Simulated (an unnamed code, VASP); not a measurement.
# Two plane-wave programs on WSe2

```
CELL_PARAMETERS angstrom
3.24044 0.00000 0.00000
-1.62022 2.80630 0.00000
0.00000 0.00000 25.28912
ATOMIC_POSITIONS crystal
Se 0.33333 0.66667 0.57625
Se 0.33333 0.66667 0.71004
W 0.66667 0.33333 0.64366
```

Alike in both runs: task single point; functional PBEsol; dispersion D3(BJ); k mesh 12 × 12 × 1; occupations gaussian, width 0.04 eV; no spin polarisation.

```csv
,VASP,unnamed code
version,VASP 6.6.1,unnamed code
potentials or method,"VASP PAW PBE potentials, release 64 (Se, W_sv), cutoff 400 eV","scalar-relativistic, plane waves, PAW"
valence electrons in the cell,26,46
```

The unnamed code gave:

* gap on the k mesh at the Fermi level (eV): 1.61
* least direct gap on the mesh (eV): 1.84
* rms of the force components (eV/Å): 0.182

**Question.** Which values does VASP return?

**Answer.** gap on the k mesh at the Fermi level (eV): 1.61; least direct gap on the mesh (eV): 1.84; rms of the force components (eV/Å): 0.170.

VASP's potentials were made for PBE, not for PBEsol. VASP's potentials hold 26 valence electrons a cell and the unnamed code's 46, so a difference there can come from the potentials and not from the codes. The unnamed code's warnings: xc potential rough in thin density.

Neither program's run includes spin-orbit coupling.

Run times:

|  | VASP | unnamed code |
| --- | --- | --- |
| wall time | not given | 3.5 s |
| run on | 1 core | 2 threads |
| processor | Intel Xeon 8259CL | Intel Xeon 6975P-C (Granite Rapids) |
| launch command | `mpirun -np 1 vasp_std > vasp.out` | `dft run input.yaml --threads 2 --pin off --max-ram 5120MiB --backend cpu --events-out ev --progress --plain --runs-dir out` |

Each run was timed once on a shared host, so it is rough. A run may also have computed things that aren't shown. The unnamed code was a development build. These times show the scale of the cost.
